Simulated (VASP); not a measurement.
Crystal: Co.

```
CELL_PARAMETERS angstrom
2.50740 0.00000 0.00000
-1.25370 2.17147 0.00000
0.00000 0.00000 4.06990
ATOMIC_POSITIONS crystal
Co 0.33333 0.66667 0.25000
Co 0.66667 0.33333 0.75000
```

Program: VASP 6.6.1. Alike in all runs: task single point; level PBEsol; potentials or basis VASP PAW PBE potentials, release 64 (Co); cell as given; k mesh 15 × 15 × 8; cutoff (eV) 520; smearing fermi-dirac 0.1 eV.

Q: Order these runs on this cell by their pressure, lowest first.
A. spin collinear, antiferromagnetic start
B. spin collinear, ferromagnetic start
C. spin off

A: C (-24.3 GPa), A (-20.7 GPa), B (-14.1 GPa).

Caveats: the cell stands under tension; the PAW data sets were made with another functional, which shifts forces and pressure a little; the antiferromagnetic order is the one typed at the start, and another may lie lower (at least some runs).

Time and hardware: 3 timed runs behind this (PBEsol single point; inputs of 2 atoms) took 18 to 62 s of wall time each, on one MPI rank of Intel Xeon 6975P-C (Granite Rapids). Launch command: `mpirun -np 1 vasp_std > vasp.out`. The hosts were shared, so the times are rough.
